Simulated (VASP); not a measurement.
# ZnS (F-43m) in VASP: single point with r2SCAN

Aim: the single point of ZnS with r2SCAN.

Everything below comes from runs of VASP 6.6.1. Logs are shortened: lines on timing, memory, paths and dates and some standing lists are left out, and cuts for length are marked.

## Step 1: The cell of the first run

It takes space group F-43m (No. 216, cubic). The conventional cell has a = 5.410 Å, b = 5.410 Å, c = 5.410 Å, α = 90.00°, β = 90.00°, γ = 90.00°. Within 3.1 Å of Zn (site symmetry -43m) lie 4 S at 2.34 Å. Within 3.1 Å of S (site symmetry -43m) lie 4 Zn at 2.34 Å.

## Step 2: Single point, r2SCAN

File POSCAR:

```
ZnS
1.0
    0.0000000000      2.7051396952      2.7051396952
    2.7051396952      0.0000000000      2.7051396952
    2.7051396952      2.7051396952      0.0000000000
Zn S
1 1
Direct
    0.2500000000      0.2500000000      0.2500000000
    0.0000000000      0.0000000000      0.0000000000
```

File INCAR.step1:

```
SYSTEM = ZnS
PREC = Accurate ; ENCUT = 550
ISMEAR = 0 ; SIGMA = 0.1
LREAL = .FALSE. ; LASPH = .TRUE.
NELM = 120 ; NBANDS = 16
GGA = PE ; ALGO = Normal
EDIFF = 1E-5 ; LWAVE = .TRUE.
LCHARG = .FALSE. ; GGA_COMPAT = .FALSE.
```

File INCAR.step2:

```
SYSTEM = ZnS
PREC = Accurate ; ENCUT = 550
EDIFF = 1E-6 ; ISMEAR = 0
SIGMA = 0.1 ; LREAL = .FALSE.
LASPH = .TRUE. ; NELM = 120
ALGO = Normal ; ISIF = 2
LWAVE = .FALSE. ; LCHARG = .FALSE.
METAGGA = R2SCAN ; LMIXTAU = .TRUE.
NBANDS = 16 ; ISTART = 1
GGA_COMPAT = .FALSE.
```

File KPOINTS:

```
regular mesh
0
G
  6 6 6
  0 0 0
```

Potentials or basis: VASP PAW PBE potentials, release 64 (Zn, S).

Run with:

```sh
cat potpaw_PBE.64/Zn/POTCAR potpaw_PBE.64/S/POTCAR > POTCAR
cp INCAR.step1 INCAR
mpirun -np 1 vasp_std > vasp.out
cp INCAR.step2 INCAR
mpirun -np 1 vasp_std > vasp.out
```

OUTCAR:

```text
SYSTEM = ZnS
   PREC = Accurate
   ENCUT = 550
   EDIFF = 1E-6
   ISMEAR = 0
   LREAL = .FALSE.
   LASPH = .TRUE.
   NELM = 120
   ISIF = 2
   METAGGA = R2SCAN
   ISTART = 1

 ion  position               nearest neighbor table
   1  0.250  0.250  0.250-   2 2.34   2 2.34   2 2.34   2 2.34
   2  0.000  0.000  0.000-   1 2.34   1 2.34   1 2.34   1 2.34

  LATTYP: Found a face centered cubic cell.
 ALAT       =     5.4102793904

  Lattice vectors:

 A1 = (   0.0000000000,   2.7051396952,   2.7051396952)
 A2 = (   2.7051396952,   0.0000000000,   2.7051396952)
 A3 = (   2.7051396952,   2.7051396952,   0.0000000000)

Analysis of symmetry for initial positions (statically):
=====================================================================
 Subroutine PRICEL returns:
 Original cell was already a primitive cell.

 Routine SETGRP: Setting up the symmetry group for a
 face centered cubic supercell.

 Subroutine GETGRP returns: Found 24 space group operations
 (whereof 24 operations were pure point group operations)
 out of a pool of 48 trial point group operations.

The static configuration has the point symmetry T_d .

Analysis of symmetry for dynamics (positions and initial velocities):
=====================================================================
 Subroutine PRICEL returns:
 Original cell was already a primitive cell.

 Routine SETGRP: Setting up the symmetry group for a
 face centered cubic supercell.

 Subroutine GETGRP returns: Found 24 space group operations
 (whereof 24 operations were pure point group operations)
 out of a pool of 48 trial point group operations.

The dynamic configuration has the point symmetry T_d .

 Subroutine INISYM returns: Found 24 space group operations
 (whereof 24 operations are pure point group operations),
 and found     1 'primitive' translations

----------------------------------------------------------------------------------------

                                     Primitive cell

  volume of cell :      39.5912

  direct lattice vectors                    reciprocal lattice vectors
     0.000000000  2.705139695  2.705139695    -0.184833338  0.184833338  0.184833338
     2.705139695  0.000000000  2.705139695     0.184833338 -0.184833338  0.184833338
     2.705139695  2.705139695  0.000000000     0.184833338  0.184833338 -0.184833338

  length of vectors
     3.825645245  3.825645245  3.825645245     0.320140733  0.320140733  0.320140733
[... 64 lines left out ...]
   ISTART =      1    job   : 0-new  1-cont  2-samecut
   ICHARG =      0    charge: 1-file 2-atom 10-const
   ISPIN  =      1    spin polarized calculation?
   LNONCOLLINEAR =      F non collinear calculations
   LSORBIT =      F    spin-orbit coupling
   LASPH  =      T    aspherical Exc in radial PAW
   ENCUT  =  550.0 eV  40.42 Ry    6.36 a.u.   7.32  7.32  7.32*2*pi/ulx,y,z
   NELM   =    120;   NELMIN=  2; NELMDL=  0     # of ELM steps
   EDIFF  = 0.1E-05   stopping-criterion for ELM
   LREAL  =      F    real-space projection
[... 7 lines left out ...]
   TEBEG  =    0.0;   TEEND  =   0.0 temperature during run
   PSTRESS=    0.0 pullay stress
   NELECT =      18.0000    total number of electrons
   NUPDOWN=      -1.0000    fix difference up-down
   EMIN   =  10.00;   EMAX   =-10.00  energy-range for DOS
   EFERMI =   0.00;   METHOD = LEGACY
   ISMEAR =     0;   SIGMA  =   0.10  broadening in eV -4-tet -1-fermi 0-gaus
   EFERMI_NEDOS =   21; number of points for ismear=-14 and -15
   IALGO  =     38    algorithm
   IMIX   =      4    mixing-type and parameters
     AMIX     =   0.40;   BMIX     =  1.00
     AMIX_MAG =   1.60;   BMIX_MAG =  1.00
  volume/ion in A,a.u.               =      19.80       133.59
  Fermi-wavevector in a.u.,A,eV,Ry     =   1.258827  2.378838 21.560402  1.584645
  Thomas-Fermi vector in A             =   2.392417
   LORBIT       =      0    0 simple, 1 ext, 2 COOP (PROOUT), +10 PAW based schemes
   METAGGA = R2SCAN    functional components
   LHFCALC =     F    Hartree Fock is set to
   AEXX    =    0.0000 exact exchange contribution
   IVDW    =     0    specifies the selected vdW correction
   LEPSILON=     F    determine dielectric tensor
   LRPA    =     F    only Hartree local field effects (RPA)
 non-spin polarized calculation
 Gauss-broadening in eV      SIGMA  =   0.10
  energy-cutoff  :      550.00
  volume of cell :       39.59
 maximum number of plane-waves:      1211
 NGX is ok and might be reduce to    30

 number of electron      18.0000016 magnetization

 Free energy of the ion-electron system (eV)
  ---------------------------------------------------
  ext. energy  EPLUGINS =         0.00000000
  ---------------------------------------------------
  free energy    TOTEN  =       -18.86272614 eV

  energy without entropy =      -18.86272614  energy(sigma->0) =      -18.86272614

 E-fermi :   2.2666     XC(G=0): -10.2659

 val. band max:        1.7996331093   @ k =   0.0000   0.0000   0.0000
 cond. band min:       4.4572713030   @ k =   0.0000   0.0000   0.0000
 fundamental gap:      2.6576381937
 Fermi energy:         2.2665793311

 k-point     1 :       0.0000    0.0000    0.0000
  band No.  band energies     occupation
      1     -11.8500      2.00000
      2      -4.6867      2.00000
      3      -4.6867      2.00000
      4      -4.6867      2.00000
      5      -4.1462      2.00000
      6      -4.1462      2.00000
[... 281 lines left out ...]
      3      -4.3747      2.00000
      4      -4.2774      2.00000
      5      -4.1235      2.00000
      6      -3.7973      2.00000
[... 8 lines left out ...]
     15      16.3809      0.00000
     16      17.4248      0.00000

------------------------ aborting loop because EDIFF is reached ----------------------------------------

  FORCE on cell =-STRESS in cart. coord.  units (eV):
  Direction    XX          YY          ZZ          XY          YZ          ZX
  --------------------------------------------------------------------------------------
  -------------------------------------------------------------------------------------
  Total       -0.2200466     -0.2200466     -0.2200466      0.0000000      0.0000000      0.0000000
  in kB       -8.9048389     -8.9048389     -8.9048389      0.0000000      0.0000000      0.0000000
  external PRESSURE =      -8.9048389 kB  Pullay stress =       0.0000000 kB

 VOLUME and BASIS-vectors are now :
 -----------------------------------------------------------------------------
  energy-cutoff  :      550.00
  volume of cell :       39.59
      direct lattice vectors                 reciprocal lattice vectors
     0.000000000  2.705139695  2.705139695    -0.184833338  0.184833338  0.184833338
     2.705139695  0.000000000  2.705139695     0.184833338 -0.184833338  0.184833338
     2.705139695  2.705139695  0.000000000     0.184833338  0.184833338 -0.184833338

 POSITION                                       TOTAL-FORCE (eV/Angst)
 -----------------------------------------------------------------------------------
      1.35257      1.35257      1.35257        -0.000000     -0.000000     -0.000000
      0.00000      0.00000      0.00000         0.000000      0.000000      0.000000
 -----------------------------------------------------------------------------------
    total drift:                                0.000001      0.000001      0.000001

  FREE ENERGIE OF THE ION-ELECTRON SYSTEM (eV)
  ---------------------------------------------------
  free  energy   TOTEN  =       -18.8627261367 eV

  energy  without entropy=      -18.8627261367  energy(sigma->0) =      -18.86272614
```

OUTCAR.step1:

```text
SYSTEM = ZnS
   PREC = Accurate
   ENCUT = 550
   ISMEAR = 0
   LREAL = .FALSE.
   LASPH = .TRUE.
[... 515 lines left out ...]
      1.35257      1.35257      1.35257        -0.000000     -0.000000     -0.000000
      0.00000      0.00000      0.00000         0.000000      0.000000      0.000000
 -----------------------------------------------------------------------------------
    total drift:                                0.000000      0.000000      0.000001

  FREE ENERGIE OF THE ION-ELECTRON SYSTEM (eV)
  ---------------------------------------------------
  free  energy   TOTEN  =        -6.8456336114 eV

  energy  without entropy=       -6.8456336114  energy(sigma->0) =       -6.84563361
```

OSZICAR.step1:

```text
N       E                     dE             d eps       ncg     rms          rms(c)
DAV:   1     0.843267339369E+02    0.84327E+02   -0.87931E+03   512   0.137E+03
DAV:   2    -0.157412965668E+01   -0.85901E+02   -0.80537E+02   560   0.262E+02
DAV:   3    -0.722010436419E+01   -0.56460E+01   -0.56184E+01   672   0.620E+01
DAV:   4    -0.727365735873E+01   -0.53553E-01   -0.53545E-01   616   0.640E+00
DAV:   5    -0.727421150431E+01   -0.55415E-03   -0.55413E-03   656   0.614E-01    0.681E+00
DAV:   6    -0.686644898599E+01    0.40776E+00   -0.73988E-01   784   0.299E+01    0.532E+00
DAV:   7    -0.684591339598E+01    0.20536E-01   -0.24594E-01   576   0.447E+00    0.272E+00
DAV:   8    -0.684521926376E+01    0.69413E-03   -0.51303E-03   672   0.866E-01    0.715E-01
DAV:   9    -0.684546901523E+01   -0.24975E-03   -0.12903E-03   600   0.288E-01    0.962E-02
DAV:  10    -0.684564407539E+01   -0.17506E-03   -0.24975E-04   608   0.134E-01    0.492E-02
DAV:  11    -0.684563315081E+01    0.10925E-04   -0.35952E-05   608   0.739E-02    0.867E-03
DAV:  12    -0.684563361141E+01   -0.46060E-06   -0.33654E-06   376   0.192E-02
   1 F= -.68456336E+01 E0= -.68456336E+01  d E =-.132264E-11
```

Run time: 65 s. Hardware: 1 thread of Intel Xeon 8481C, shared host; peak memory 0.17 GiB.

Results:

| Item | Value |
| --- | --- |
| Free energy | -18.8627 eV |
| Pressure | -0.9 GPa |
| Band gap on the k mesh | 2.66 eV |

Levels at points of the mesh, in eV from the valence-band top:
```tsv
k point	band 7	band 8	band 9	band 10	band 11	band 12
(0.00, 0.00, 0.00)	0.00	0.00	0.00	2.66	6.90	6.90
(0.50, 0.00, 0.00)	-5.37	-0.88	-0.88	3.81	7.40	7.40
(0.50, 0.50, 0.00)	-4.60	-2.27	-2.27	3.73	4.48	11.73
```

Caveat: the PAW data sets were made with another functional, which shifts forces and pressure a little.
